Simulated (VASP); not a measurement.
# GaN (F-43m) in VASP: single point with PBE

Aim: the single point of GaN with PBE.

All numbers are computed with VASP 6.6.1; they aren't measurements. Logs are shortened: lines on timing, memory, paths and dates and some standing lists are left out, and cuts for length are marked.

## Step 1: The cell of the first run

The structure is cubic, space group F-43m (No. 216). Conventional cell: a = 4.549 Å, b = 4.549 Å, c = 4.549 Å, α = 90.00°, β = 90.00°, γ = 90.00°. Ga (site symmetry -43m) has 4 N at 1.97 Å within 2.6 Å. N (site symmetry -43m) has 4 Ga at 1.97 Å within 2.6 Å.

## Step 2: Single point, PBE

File INCAR:

```
  PREC = Accurate
  ENCUT = 600
  EDIFF = 1E-6
  ISMEAR = 0
  SIGMA = 0.02
  LREAL = F
  LASPH = T
  NELM = 120
  ALGO = Normal
  ISIF = 2
  LWAVE = F
  LCHARG = T
  GGA = PE
  LELF = T
  LVHAR = T
  NBANDS = 26
  GGA_COMPAT = F
```

File KPOINTS:

```
Automatic mesh
0
Gamma
  8 8 6
```

File POSCAR:

```
GaN
1.0
    3.2165054055      0.0000000000      0.0000000000
    0.0000000000      3.2165054055      0.0000000000
    0.0000000000      0.0000000000      4.5488256303
Ga N
2 2
Direct
    0.0000000000      0.0000000000      0.0000000000
    0.5000000000      0.5000000000      0.5000000000
    0.0000000000      0.5000000000      0.2500000000
    0.5000000000      1.0000000000      0.7500000000
```

Potentials or basis: VASP PAW PBE potentials, release 64 (Ga_d, N).

Started as:

```sh
$ cat potpaw_PBE.64/Ga_d/POTCAR potpaw_PBE.64/N/POTCAR > POTCAR
$ mpirun -np 1 vasp_std > vasp.out
```

OUTCAR:

```text
PREC = Accurate
   ENCUT = 600
   EDIFF = 1E-6
   ISMEAR = 0
   LREAL = F
   LASPH = T
   NELM = 120
   ISIF = 2
   GGA = PE

 ion  position               nearest neighbor table
   1  0.000  0.000  0.000-   3 1.97   4 1.97   3 1.97   4 1.97
   2  0.500  0.500  0.500-   3 1.97   4 1.97   4 1.97   3 1.97
   3  0.000  0.500  0.250-   1 1.97   2 1.97   1 1.97   2 1.97
   4  0.500  0.000  0.750-   1 1.97   2 1.97   2 1.97   1 1.97

  LATTYP: Found a simple tetragonal cell.
 ALAT       =     3.2165054055
 C/A-ratio  =     1.4142135818

  Lattice vectors:

 A1 = (   3.2165054055,   0.0000000000,   0.0000000000)
 A2 = (   0.0000000000,   3.2165054055,   0.0000000000)
 A3 = (   0.0000000000,   0.0000000000,   4.5488256303)

Analysis of symmetry for initial positions (statically):
=====================================================================
 Subroutine PRICEL returns following result:

  LATTYP: Found a face centered cubic cell.
 ALAT       =     4.5488255991

  Lattice vectors:

 A1 = (  -1.6082527028,  -1.6082527028,  -2.2744128151)
 A2 = (   1.6082527028,  -1.6082527028,  -2.2744128151)
 A3 = (   0.0000000000,  -3.2165054055,   0.0000000000)

   2 primitive cells build up your supercell.

 Routine SETGRP: Setting up the symmetry group for a
 simple tetragonal supercell.

 Subroutine GETGRP returns: Found  8 space group operations
 (whereof  8 operations were pure point group operations)
 out of a pool of 16 trial point group operations.

The static configuration has the point symmetry D_2d.

Analysis of symmetry for dynamics (positions and initial velocities):
=====================================================================
 Subroutine PRICEL returns following result:

  LATTYP: Found a face centered cubic cell.
 ALAT       =     4.5488255991

  Lattice vectors:

 A1 = (  -1.6082527028,  -1.6082527028,  -2.2744128151)
 A2 = (   1.6082527028,  -1.6082527028,  -2.2744128151)
 A3 = (   0.0000000000,  -3.2165054055,   0.0000000000)

   2 primitive cells build up your supercell.

 Routine SETGRP: Setting up the symmetry group for a
 simple tetragonal supercell.

 Subroutine GETGRP returns: Found  8 space group operations
 (whereof  8 operations were pure point group operations)
 out of a pool of 16 trial point group operations.

The dynamic configuration has the point symmetry D_2d.

 Subroutine INISYM returns: Found  8 space group operations
 (whereof  8 operations are pure point group operations),
 and found     2 'primitive' translations

----------------------------------------------------------------------------------------

                                     Primitive cell

  volume of cell :      23.5309

  direct lattice vectors                    reciprocal lattice vectors
    -1.608252703 -1.608252703 -2.274412815    -0.310896415  0.000000000 -0.219836960
     1.608252703 -1.608252703 -2.274412815     0.310896415  0.000000000 -0.219836960
     0.000000000 -3.216505406  0.000000000     0.000000000 -0.310896415  0.219836960

  length of vectors
     3.216505428  3.216505428  3.216505406     0.380768788  0.380768788  0.380768788

  position of ions in fractional coordinates (direct lattice)
     0.000000000  0.000000000  0.000000000
     0.750000000  0.750000000  0.750000000

  ion indices of the primitive-cell ions
   primitive index   ion index
                 1           1
                 2           3

----------------------------------------------------------------------------------------

 KPOINTS: Automatic mesh

Automatic generation of k-mesh.
 Grid dimensions read from file:
 generate k-points for:    8    8    6

 Generating k-lattice:

  Cartesian coordinates                     Fractional coordinates (reciprocal lattice)
     0.038862052  0.000000000  0.000000000     0.125000000  0.000000000  0.000000000
     0.000000000  0.038862052  0.000000000     0.000000000  0.125000000  0.000000000
     0.000000000  0.000000000  0.036639493     0.000000000  0.000000000  0.166666667

  Length of vectors
     0.038862052  0.038862052  0.036639493

  Shift w.r.t. Gamma in fractional coordinates (k-lattice)
     0.000000000  0.000000000  0.000000000

 Subroutine IBZKPT returns following result:
 ===========================================

 Found     60 irreducible k-points:

 Following reciprocal coordinates:
            Coordinates               Weight
  0.000000  0.000000  0.000000      1.000000
  0.125000  0.000000  0.000000      4.000000
  0.250000  0.000000  0.000000      4.000000
  0.375000  0.000000  0.000000      4.000000
  0.500000  0.000000  0.000000      2.000000
  0.125000  0.125000  0.000000      4.000000
[... 16 lines left out ...]
  0.375000  0.125000  0.166667     16.000000
  0.500000  0.125000  0.166667      8.000000
 [... further k-points ...]
   k-points           NKPTS =     60   k-points in BZ     NKDIM =     60   number of bands    NBANDS=     26
   number of dos      NEDOS =    301   number of ions     NIONS =      4
   total plane-waves  NPLWV =  28224
   dimension x,y,z NGX =    28 NGY =   28 NGZ =   36
   dimension x,y,z NGXF=    56 NGYF=   56 NGZF=   72
   ions per type =               2   2
   NGX,Y,Z   is equivalent  to a cutoff of  14.47, 14.47, 13.16 a.u.
   NGXF,Y,Z  is equivalent  to a cutoff of  28.94, 28.94, 26.31 a.u.
 SYSTEM =  unknown system
   PREC   = accura    normal or accurate (medium, high low for compatibility)
   ISTART =      0    job   : 0-new  1-cont  2-samecut
   ICHARG =      2    charge: 1-file 2-atom 10-const
   ISPIN  =      1    spin polarized calculation?
   LNONCOLLINEAR =      F non collinear calculations
   LSORBIT =      F    spin-orbit coupling
   LASPH  =      T    aspherical Exc in radial PAW
   ENCUT  =  600.0 eV  44.10 Ry    6.64 a.u.   6.42  6.42  9.09*2*pi/ulx,y,z
   NELM   =    120;   NELMIN=  2; NELMDL= -5     # of ELM steps
   EDIFF  = 0.1E-05   stopping-criterion for ELM
   LREAL  =      F    real-space projection
   EDIFFG = 0.1E-04   stopping-criterion for IOM
   NSW    =      0    number of steps for IOM
   IBRION =     -1    ionic relax: 0-MD 1-quasi-New 2-CG
   NFREE  =      0    steps in history (QN), initial steepest desc. (CG)
   ISIF   =      2    stress and relaxation
   ISYM   =      2    0-nonsym 1-usesym 2-fastsym
   POTIM  = 0.5000    time-step for ionic-motion
   TEBEG  =    0.0;   TEEND  =   0.0 temperature during run
   PSTRESS=    0.0 pullay stress
   NELECT =      36.0000    total number of electrons
   NUPDOWN=      -1.0000    fix difference up-down
   EMIN   =  10.00;   EMAX   =-10.00  energy-range for DOS
   EFERMI =   0.00;   METHOD = LEGACY
   ISMEAR =     0;   SIGMA  =   0.02  broadening in eV -4-tet -1-fermi 0-gaus
   EFERMI_NEDOS =   21; number of points for ismear=-14 and -15
   IALGO  =     38    algorithm
   IMIX   =      4    mixing-type and parameters
     AMIX     =   0.40;   BMIX     =  1.00
     AMIX_MAG =   1.60;   BMIX_MAG =  1.00
  volume/ion in A,a.u.               =      11.77        79.40
  Fermi-wavevector in a.u.,A,eV,Ry     =   1.497223  2.829340 30.499848  2.241676
  Thomas-Fermi vector in A             =   2.609138
   LORBIT       =      0    0 simple, 1 ext, 2 COOP (PROOUT), +10 PAW based schemes
   GGA     = PE    functional components
   LHFCALC =     F    Hartree Fock is set to
   AEXX    =    0.0000 exact exchange contribution
   IVDW    =     0    specifies the selected vdW correction
   LEPSILON=     F    determine dielectric tensor
   LRPA    =     F    only Hartree local field effects (RPA)
 non-spin polarized calculation
 Gauss-broadening in eV      SIGMA  =   0.02
  energy-cutoff  :      600.00
  volume of cell :       47.06
 maximum number of plane-waves:      1634
 NGX is ok and might be reduce to    28

 number of electron      36.0000021 magnetization

 Free energy of the ion-electron system (eV)
  ---------------------------------------------------
  ext. energy  EPLUGINS =         0.00000000
  ---------------------------------------------------
  free energy    TOTEN  =       -24.30990487 eV

  energy without entropy =      -24.30990487  energy(sigma->0) =      -24.30990487

 E-fermi :   5.0732     XC(G=0): -11.5208

 val. band max:        4.9867189918   @ k =   0.0000   0.0000   0.0000
 cond. band min:       6.5300038141   @ k =   0.0000   0.0000   0.0000
 fundamental gap:      1.5432848223
 Fermi energy:         5.0732274282

 k-point     1 :       0.0000    0.0000    0.0000
  band No.  band energies     occupation
      1     -10.7160      2.00000
      2      -9.7538      2.00000
      3      -8.4404      2.00000
      4      -8.4404      2.00000
      5      -8.4404      2.00000
      6      -8.3579      2.00000
[... 18 lines left out ...]
     25      16.5005      0.00000
     26      18.6548      0.00000

 k-point     2 :       0.1250    0.0000    0.0000
  band No.  band energies     occupation
      1     -10.6083      2.00000
      2      -9.7535      2.00000
      3      -8.4294      2.00000
      4      -8.4234      2.00000
      5      -8.3997      2.00000
      6      -8.3447      2.00000
[... 18 lines left out ...]
     25      16.3803      0.00000
     26      18.3246      0.00000

 k-point     3 :       0.2500    0.0000    0.0000
  band No.  band energies     occupation
      1     -10.3400      2.00000
      2      -9.7613      2.00000
      3      -8.3987      2.00000
      4      -8.3885      2.00000
      5      -8.3307      2.00000
      6      -8.2432      2.00000
[... 18 lines left out ...]
     25      15.8689      0.00000
     26      17.5889      0.00000

 k-point     4 :       0.3750    0.0000    0.0000
  band No.  band energies     occupation
      1     -10.0585      2.00000
      2      -9.7949      2.00000
      3      -8.3610      2.00000
      4      -8.3545      2.00000
      5      -8.3406      2.00000
      6      -8.2519      2.00000
[... 18 lines left out ...]
     25      15.9295      0.00000
     26      16.8109      0.00000
[... 496 lines left out ...]
      1     -10.2091      2.00000
      2      -9.7748      2.00000
      3      -8.3791      2.00000
      4      -8.3627      2.00000
      5      -8.3203      2.00000
      6      -8.2645      2.00000
[... 18 lines left out ...]
     25      15.9657      0.00000
     26      16.9595      0.00000

 k-point    23 :       0.3750    0.1250    0.1667
  band No.  band energies     occupation
      1      -9.9921      2.00000
      2      -9.7973      2.00000
      3      -8.3548      2.00000
      4      -8.3370      2.00000
      5      -8.3285      2.00000
      6      -8.2737      2.00000
[... 18 lines left out ...]
     25      16.2090      0.00000
     26      16.7373      0.00000

 k-point    24 :       0.5000    0.1250    0.1667
  band No.  band energies     occupation
      1      -9.8596      2.00000
      2      -9.8596      2.00000
      3      -8.3431      2.00000
      4      -8.3431      2.00000
      5      -8.3010      2.00000
      6      -8.3010      2.00000
[... 18 lines left out ...]
     25      16.4494      0.00000
     26      16.4494      0.00000

 [... further k-points ...]
[... 5 lines left out ...]
  --------------------------------------------------------------------------------------
  -------------------------------------------------------------------------------------
  Total       -0.0299764     -0.0299764     -0.0316408      0.0000000      0.0000000      0.0000000
  in kB       -1.0205220     -1.0205220     -1.0771855      0.0000000      0.0000000      0.0000000
  external PRESSURE =      -1.0394098 kB  Pullay stress =       0.0000000 kB

 VOLUME and BASIS-vectors are now :
 -----------------------------------------------------------------------------
  energy-cutoff  :      600.00
  volume of cell :       47.06
      direct lattice vectors                 reciprocal lattice vectors
     3.216505405  0.000000000  0.000000000     0.310896415  0.000000000  0.000000000
     0.000000000  3.216505405  0.000000000     0.000000000  0.310896415  0.000000000
     0.000000000  0.000000000  4.548825630     0.000000000  0.000000000  0.219836960

 POSITION                                       TOTAL-FORCE (eV/Angst)
 -----------------------------------------------------------------------------------
      0.00000      0.00000      0.00000         0.000000     -0.000000      0.000000
      1.60825      1.60825      2.27441        -0.000000      0.000000     -0.000000
      0.00000      1.60825      1.13721         0.000000      0.000000      0.000000
      1.60825      0.00000      3.41162         0.000000      0.000000      0.000000
 -----------------------------------------------------------------------------------
    total drift:                                0.000000      0.000000      0.000000

  FREE ENERGIE OF THE ION-ELECTRON SYSTEM (eV)
  ---------------------------------------------------
  free  energy   TOTEN  =       -24.3099048735 eV

  energy  without entropy=      -24.3099048735  energy(sigma->0) =      -24.30990487
```

It used 86 s of CPU time on 1 thread of Intel Xeon 8481C, on a shared host.

Results:

| Item | Value |
| --- | --- |
| Free energy | -24.3099 eV |
| Pressure | -0.1 GPa |
| Band gap on the k mesh | 1.54 eV |

Levels at points of the mesh, in eV from the valence-band top:
```tsv
k point	band 14	band 15	band 16	band 17	band 18	band 19	band 20	band 21	band 22	band 23
(0.00, 0.00, 0.00)	-2.61	-2.61	0.00	0.00	0.00	1.54	3.34	6.49	10.13	10.13
(0.50, 0.00, 0.00)	-5.23	-3.16	-3.16	-0.99	-0.99	6.24	6.24	7.43	7.43	9.34
(0.50, 0.50, 0.00)	-6.01	-2.61	-2.61	-2.61	-2.61	3.34	3.34	6.49	6.49	11.51
(0.00, 0.00, 0.50)	-3.42	-1.43	-1.43	-1.43	-1.43	4.46	4.46	7.21	7.21	11.53
(0.50, 0.00, 0.50)	-6.86	-0.93	-0.93	-0.93	-0.93	4.45	4.45	8.58	8.58	10.22
(0.50, 0.50, 0.50)	-5.60	-3.57	-3.57	-3.51	-3.51	6.16	6.16	8.10	8.10	10.05
```
